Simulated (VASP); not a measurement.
# SiO2 (P1) in VASP: single point with PBE+D3(BJ)

Aim: the single point of SiO2 with PBE+D3(BJ).

Program: VASP 6.6.1. These are calculated values, not measurements. Logs are shortened: lines on timing, memory, paths and dates and some standing lists are left out, and cuts for length are marked.

## (1) The cell of the first run

The typed cell holds 9 atoms: a = 4.915 Å, b = 4.915 Å, c = 5.422 Å, α = 90.00°, β = 90.00°, γ = 120.00°.

## (2) Single point, PBE+D3(BJ) (atoms displaced along a vibrational mode)

Input file INCAR:

```
SYSTEM = SiO2
PREC = Accurate
ENCUT = 600
EDIFF = 1E-6
ISMEAR = 0
SIGMA = 0.05
LREAL = .FALSE.
LASPH = .TRUE.
NELM = 120
ALGO = Normal
ISIF = 2
LWAVE = .FALSE.
LCHARG = .FALSE.
GGA = PE
IVDW = 12
NBANDS = 34
GGA_COMPAT = .FALSE.
```

Input file KPOINTS:

```
Automatic mesh
0
G
  6 6 4
  0 0 0
```

Input file POSCAR:

```
SiO2
1.0
    4.9152816797      0.0000000000      0.0000000000
   -2.4576408399      4.2567588014      0.0000000000
    0.0000000000      0.0000000000      5.4220874377
Si O
3 6
Direct
    0.4671170906     -0.0070218529      0.6643481974
   -0.0088548232      0.4638807216      0.3362570112
    0.5396625316      0.5414955020     -0.0006052086
    0.2617859395      0.4157455397      0.2064798543
    0.6198215115      0.8741356567      0.8746412500
    0.1286691215      0.6941477161      0.5795639094
    0.4273805197      0.2741666135      0.7839692000
    0.8677285354      0.6216855539      0.1332420389
    0.6982572262      0.1230076941      0.4221037475
```

Potentials or basis: VASP PAW PBE potentials, release 64 (Si, O).

The run is started by

```
$ cat potpaw_PBE.64/Si/POTCAR potpaw_PBE.64/O/POTCAR > POTCAR
$ mpirun -np 1 vasp_std > vasp.out
```

OUTCAR:

```text
SYSTEM = SiO2
   PREC = Accurate
   ENCUT = 600
   EDIFF = 1E-6
   ISMEAR = 0
   LREAL = .FALSE.
   LASPH = .TRUE.
   NELM = 120
   ISIF = 2
   GGA = PE
   IVDW = 12
 IVDW          = 12

 ion  position               nearest neighbor table
   1  0.467  0.993  0.664-   7 1.62   5 1.63   6 1.64   9 1.64   3 3.02   2 3.03   2 3.05   3 3.12

   2  0.991  0.464  0.336-   4 1.62   8 1.63   9 1.64   6 1.65   1 3.03   3 3.04   1 3.05   3 3.12

   3  0.540  0.541  0.999-   5 1.63   8 1.63   4 1.63   7 1.63   1 3.02   2 3.04   2 3.12   1 3.12

   4  0.262  0.416  0.206-   2 1.62   3 1.63
   5  0.620  0.874  0.875-   3 1.63   1 1.63
   6  0.129  0.694  0.580-   1 1.64   2 1.65
   7  0.427  0.274  0.784-   1 1.62   3 1.63
   8  0.868  0.622  0.133-   3 1.63   2 1.63
   9  0.698  0.123  0.422-   2 1.64   1 1.64

  LATTYP: Found a hexagonal cell.
 ALAT       =     4.9152816797
 C/A-ratio  =     1.1031081820

  Lattice vectors:

 A1 = (   4.9152816797,   0.0000000000,   0.0000000000)
 A2 = (  -2.4576408399,   4.2567588014,   0.0000000000)
 A3 = (   0.0000000000,   0.0000000000,   5.4220874377)

Analysis of symmetry for initial positions (statically):
=====================================================================
 Subroutine PRICEL returns:
 Original cell was already a primitive cell.

 Routine SETGRP: Setting up the symmetry group for a
 hexagonal supercell.

 Subroutine GETGRP returns: Found  1 space group operations
 (whereof  1 operations were pure point group operations)
 out of a pool of 24 trial point group operations.

The static configuration has the point symmetry C_1 .

Analysis of symmetry for dynamics (positions and initial velocities):
=====================================================================
 Subroutine PRICEL returns:
 Original cell was already a primitive cell.

 Routine SETGRP: Setting up the symmetry group for a
 hexagonal supercell.

 Subroutine GETGRP returns: Found  1 space group operations
 (whereof  1 operations were pure point group operations)
 out of a pool of 24 trial point group operations.

The dynamic configuration has the point symmetry C_1 .

 Subroutine INISYM returns: Found  1 space group operations
 (whereof  1 operations are pure point group operations),
 and found     1 'primitive' translations

----------------------------------------------------------------------------------------

                                     Primitive cell

  volume of cell :     113.4472

  direct lattice vectors                    reciprocal lattice vectors
     4.915281680  0.000000000  0.000000000     0.203447140  0.117460261  0.000000000
    -2.457640840  4.256758801  0.000000000     0.000000000  0.234920522  0.000000000
     0.000000000  0.000000000  5.422087438     0.000000000  0.000000000  0.184430814

  length of vectors
     4.915281680  4.915281680  5.422087438     0.234920522  0.234920522  0.184430814

  position of ions in fractional coordinates (direct lattice)
     0.467117091  0.992978147  0.664348197
     0.991145177  0.463880722  0.336257011
     0.539662532  0.541495502  0.999394791
     0.261785940  0.415745540  0.206479854
     0.619821511  0.874135657  0.874641250
     0.128669122  0.694147716  0.579563909
     0.427380520  0.274166614  0.783969200
     0.867728535  0.621685554  0.133242039
     0.698257226  0.123007694  0.422103748

  ion indices of the primitive-cell ions
   primitive index   ion index
                 1           1
                 2           2
                 3           3
                 4           4
                 5           5
                 6           6
                 7           7
                 8           8
                 9           9

----------------------------------------------------------------------------------------

 KPOINTS: Automatic mesh

Automatic generation of k-mesh.
 Grid dimensions read from file:
 generate k-points for:    6    6    4

 Generating k-lattice:

  Cartesian coordinates                     Fractional coordinates (reciprocal lattice)
     0.033907857  0.019576710  0.000000000     0.166666667  0.000000000  0.000000000
     0.000000000  0.039153420  0.000000000     0.000000000  0.166666667  0.000000000
     0.000000000  0.000000000  0.046107704     0.000000000  0.000000000  0.250000000

  Length of vectors
     0.039153420  0.039153420  0.046107704

  Shift w.r.t. Gamma in fractional coordinates (k-lattice)
     0.000000000  0.000000000  0.000000000

 Subroutine IBZKPT returns following result:
 ===========================================

 Found     76 irreducible k-points:

 Following reciprocal coordinates:
            Coordinates               Weight
  0.000000  0.000000  0.000000      1.000000
  0.166667  0.000000  0.000000      2.000000
  0.000000  0.166667  0.000000      2.000000
 -0.166667  0.166667  0.000000      2.000000
  0.333333 -0.000000  0.000000      2.000000
  0.000000  0.333333  0.000000      2.000000
[... 16 lines left out ...]
  0.000000  0.166667  0.250000      2.000000
 -0.166667  0.166667  0.250000      2.000000
 [... further k-points ...]
   k-points           NKPTS =     76   k-points in BZ     NKDIM =     76   number of bands    NBANDS=     34
   number of dos      NEDOS =    301   number of ions     NIONS =      9
   total plane-waves  NPLWV =  76800
   dimension x,y,z NGX =    40 NGY =   40 NGZ =   48
   dimension x,y,z NGXF=    80 NGYF=   80 NGZF=   96
   ions per type =               3   6
   NGX,Y,Z   is equivalent  to a cutoff of  13.53, 13.53, 14.72 a.u.
   NGXF,Y,Z  is equivalent  to a cutoff of  27.06, 27.06, 29.43 a.u.
 SYSTEM =  SiO2
   PREC   = accura    normal or accurate (medium, high low for compatibility)
   ISTART =      0    job   : 0-new  1-cont  2-samecut
   ICHARG =      2    charge: 1-file 2-atom 10-const
   ISPIN  =      1    spin polarized calculation?
   LNONCOLLINEAR =      F non collinear calculations
   LSORBIT =      F    spin-orbit coupling
   LASPH  =      T    aspherical Exc in radial PAW
   ENCUT  =  600.0 eV  44.10 Ry    6.64 a.u.   9.82  9.82 10.83*2*pi/ulx,y,z
   NELM   =    120;   NELMIN=  2; NELMDL= -5     # of ELM steps
   EDIFF  = 0.1E-05   stopping-criterion for ELM
   LREAL  =      F    real-space projection
   EDIFFG = 0.1E-04   stopping-criterion for IOM
   NSW    =      0    number of steps for IOM
   IBRION =     -1    ionic relax: 0-MD 1-quasi-New 2-CG
   NFREE  =      0    steps in history (QN), initial steepest desc. (CG)
   ISIF   =      2    stress and relaxation
   ISYM   =      2    0-nonsym 1-usesym 2-fastsym
   POTIM  = 0.5000    time-step for ionic-motion
   TEBEG  =    0.0;   TEEND  =   0.0 temperature during run
   PSTRESS=    0.0 pullay stress
   NELECT =      48.0000    total number of electrons
   NUPDOWN=      -1.0000    fix difference up-down
   EMIN   =  10.00;   EMAX   =-10.00  energy-range for DOS
   EFERMI =   0.00;   METHOD = LEGACY
   ISMEAR =     0;   SIGMA  =   0.05  broadening in eV -4-tet -1-fermi 0-gaus
   EFERMI_NEDOS =   21; number of points for ismear=-14 and -15
   IALGO  =     38    algorithm
   IMIX   =      4    mixing-type and parameters
     AMIX     =   0.40;   BMIX     =  1.00
     AMIX_MAG =   1.60;   BMIX_MAG =  1.00
  volume/ion in A,a.u.               =      12.61        85.06
  Fermi-wavevector in a.u.,A,eV,Ry     =   1.229015  2.322502 20.551306  1.510478
  Thomas-Fermi vector in A             =   2.363919
   LORBIT       =      0    0 simple, 1 ext, 2 COOP (PROOUT), +10 PAW based schemes
   GGA     = PE    functional components
   LHFCALC =     F    Hartree Fock is set to
   AEXX    =    0.0000 exact exchange contribution
   IVDW    =    12    specifies the selected vdW correction
   LEPSILON=     F    determine dielectric tensor
   LRPA    =     F    only Hartree local field effects (RPA)
 non-spin polarized calculation
 Gauss-broadening in eV      SIGMA  =   0.05
  energy-cutoff  :      600.00
  volume of cell :      113.45
 maximum number of plane-waves:      3800
   NGX = 19   NGY = 19   NGZ = 21

 number of electron      48.0000001 magnetization

 Free energy of the ion-electron system (eV)
  ---------------------------------------------------
  ext. energy  EPLUGINS =         0.00000000
  ---------------------------------------------------
  free energy    TOTEN  =       -71.02590976 eV

  energy without entropy =      -71.02590976  energy(sigma->0) =      -71.02590976

 E-fermi :   1.4327     XC(G=0):  -9.2544

 val. band max:        1.1558722474   @ k =   0.0000   0.5000   0.0000
 cond. band min:       6.8196563555   @ k =   0.0000   0.0000   0.0000
 fundamental gap:      5.6637841081
 Fermi energy:         1.4327082439

 k-point     1 :       0.0000    0.0000    0.0000
  band No.  band energies     occupation
      1     -18.1750      2.00000
      2     -16.6952      2.00000
      3     -16.6646      2.00000
      4     -16.0863      2.00000
      5     -16.0580      2.00000
      6     -15.9805      2.00000
[... 26 lines left out ...]
     33      13.2434      0.00000
     34      13.3883      0.00000

 k-point     2 :       0.1667    0.0000    0.0000
  band No.  band energies     occupation
      1     -18.0940      2.00000
      2     -16.7737      2.00000
      3     -16.6555      2.00000
      4     -16.1167      2.00000
      5     -16.0776      2.00000
      6     -15.9844      2.00000
[... 26 lines left out ...]
     33      13.1192      0.00000
     34      13.3052      0.00000
[... 775 lines left out ...]
     33      13.0398      0.00000
     34      13.4140      0.00000

 k-point    24 :      -0.1667    0.1667    0.2500
  band No.  band energies     occupation
      1     -17.9835      2.00000
      2     -17.1984      2.00000
      3     -16.3191      2.00000
      4     -16.1245      2.00000
      5     -16.0463      2.00000
      6     -16.0236      2.00000
[... 26 lines left out ...]
     33      13.0020      0.00000
     34      13.3559      0.00000

 [... further k-points ...]

------------------------ aborting loop because EDIFF is reached ----------------------------------------

 Edisp (eV)   -1.28487

 E8    (eV) :    -0.4361

  FORCE on cell =-STRESS in cart. coord.  units (eV):
  Direction    XX          YY          ZZ          XY          YZ          ZX
  --------------------------------------------------------------------------------------
  -------------------------------------------------------------------------------------
  Total      -0.15683    -2.25516    -1.54056    -1.44477    -0.97790     0.98696
  in kB      -2.21488   -31.84889   -21.75677   -20.40407   -13.81062    13.93856
  external pressure =      -18.61 kB  Pullay stress =        0.00 kB

 VOLUME and BASIS-vectors are now :
 -----------------------------------------------------------------------------
  energy-cutoff  :      600.00
  volume of cell :      113.45
      direct lattice vectors                 reciprocal lattice vectors
     4.915281680  0.000000000  0.000000000     0.203447140  0.117460261  0.000000000
    -2.457640840  4.256758801  0.000000000     0.000000000  0.234920522  0.000000000
     0.000000000  0.000000000  5.422087438     0.000000000  0.000000000  0.184430814

 POSITION                                       TOTAL-FORCE (eV/Angst)
 -----------------------------------------------------------------------------------
     -0.14437      4.22687      3.60215        -0.028946     -0.054698     -0.078238
      3.73171      1.97463      1.82321        -0.028097      0.049370      0.030706
      1.32179      2.30502      5.41881         0.062713      0.012016      0.057215
      0.26500      1.76973      1.11955         0.058884      0.058585      0.017274
      0.89829      3.72098      4.74238        -0.177436     -0.113436     -0.059722
     -1.07352      2.95482      3.14245         0.108620      0.146334     -0.378941
      1.42689      1.16706      4.25075        -0.043648      0.009105      0.033199
      2.73725      2.64637      0.72245         0.026174     -0.287170      0.055472
      3.12982      0.52361      2.28868         0.021735      0.179894      0.323034
 -----------------------------------------------------------------------------------
    total drift:                               -0.000321      0.000076     -0.000453

  FREE ENERGIE OF THE ION-ELECTRON SYSTEM (eV)
  ---------------------------------------------------
  free  energy   TOTEN  =       -72.3107840660 eV

  energy  without entropy=      -72.3107840660  energy(sigma->0) =      -72.31078407
```

It took 7.2 min on 1 thread of Oxide Virtual Turin-like, shared host; peak memory 0.39 GiB.

Results:

* Free energy: -72.3108 eV
* Pressure: -1.9 GPa
* Largest force: 0.420 eV/Å
* Band gap on the k mesh: 5.66 eV (least direct gap 5.85 eV)
* Dispersion energy per atom: -0.143 eV

Forces on the atoms (eV/Å):
```
Si  -0.029 -0.055 -0.078
Si  -0.028  0.049  0.031
Si   0.063  0.012  0.057
O    0.059  0.059  0.017
O   -0.177 -0.113 -0.060
O    0.109  0.146 -0.379
O   -0.044  0.009  0.033
O    0.026 -0.287  0.055
O    0.022  0.180  0.323
```

Caveat: the cell differs from its parent crystal (atoms displaced along a vibrational mode).
